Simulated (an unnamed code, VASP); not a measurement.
**One calculation of TeAs2, two programs**

```
CELL_PARAMETERS angstrom
-3.53843 3.61132 2.92048
3.60296 -3.63373 3.02563
3.48399 3.57929 -2.94758
ATOMIC_POSITIONS crystal
Te 0.75349 0.24899 0.50059
Te 0.99626 0.00879 0.00051
As 0.37670 0.62122 0.25295
As 0.35678 0.11904 0.74383
As 0.37300 0.62734 0.76338
As 0.87002 0.62887 0.24902
```

Change from the starting cell: kmesh displaced: [2, 2, 2] Gamma-centred.

Alike in both runs: task single point; functional PBEsol; k mesh 2 × 2 × 2; occupations gaussian, width 0.1 eV; no spin polarisation.

```csv
,VASP,unnamed code
version,VASP 6.6.1,unnamed code
potentials or method,"VASP PAW PBE potentials, release 64 (Te, As), cutoff 520 eV","scalar-relativistic, plane waves, PAW"
valence electrons in the cell,32,92
```

|  | VASP | unnamed code | unnamed code less VASP |
| --- | --- | --- | --- |
| gap on the k mesh at the Fermi level (eV) | none | none | - |
| pressure (GPa) | -4.5 | -4.5 | -0.08 |
| traceless stress, the component that is largest in VASP (GPa) | -2.08 | -2.11 | -0.029 |
| rms of the force components (eV/Å) | 0.497 | 0.499 | +0.0022 |

VASP's potentials were made for PBE, not for PBEsol. Atom by atom the forces differ by 0.003 eV/Å (rms over components). A gap of «none» marks a metal or a gap that the smearing closes. VASP's potentials hold 32 valence electrons a cell and the unnamed code's 92, so a difference there can come from the potentials and not from the codes.

The k mesh is coarse, so the values compare programs but aren't converged. Spin-orbit coupling is off throughout.

Cost of the runs:

- unnamed code: 4 s of wall time on 1 thread of a virtual AMD Turin (Zen 5), started by `dft run input.yaml --threads 1 --pin off --max-ram 2560MiB --backend cpu --events-out ev --progress --plain --runs-dir out`.

Each time is that of a single run on a host shared with other jobs, which can slow it. A run may also have computed things that aren't shown. The unnamed code was a development build. These times show the scale of the cost.
